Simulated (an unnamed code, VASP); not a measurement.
One calculation of Al2O3, two programs

```
Al O
1.0
     2.88432    0.00000    0.00000
    -1.44216    2.49790    0.00000
     0.00000    0.00000    9.33675
Al O
2 3
Direct
  0.00000 0.00000 0.14999
  0.00000 0.00000 0.85001
  0.33333 0.66667 0.22232
  0.66667 0.33333 0.00000
  0.33333 0.66667 0.77768
```

Alike in both runs: task single point; functional PBE; dispersion D3(BJ); k mesh 6 × 6 × 2; occupations gaussian, width 0.1 eV; no spin polarisation.

|  | VASP | unnamed code |
| --- | --- | --- |
| version | VASP 6.6.1 | unnamed code |
| potentials or method | VASP PAW PBE potentials, release 64 (Al, O) | scalar-relativistic, plane waves, PAW |
| plane-wave cutoff (eV) | 520 | 420 |
| valence electrons in the cell | 24 | 24 |

|  | VASP | unnamed code | unnamed code less VASP |
| --- | --- | --- | --- |
| gap on the k mesh at the Fermi level (eV) | 4.77 | 4.79 | +0.019 |
| least direct gap on the mesh (eV) | 5.01 | 5.03 | +0.018 |
| pressure (GPa) | -1.7 | -1.7 | -0.01 |
| traceless stress, the component that is largest in VASP (GPa) | 0.30 | 0.50 | +0.205 |
| rms of the force components (eV/Å) | 0.027 | 0.038 | +0.0118 |

Atom by atom the forces differ by 0.017 eV/Å (rms over components).

Cost of the runs:

- unnamed code: 1.8 s of wall time on 1 thread of an Arm Neoverse V1, started by `dft run input.yaml --threads 1 --pin off --max-ram 2560MiB --backend cpu --events-out ev --progress --plain --runs-dir out`.

Each time is that of a single run on a host shared with other jobs, which can slow it. A run may also have computed things that aren't shown. The unnamed code was a development build. These times show the scale of the cost.
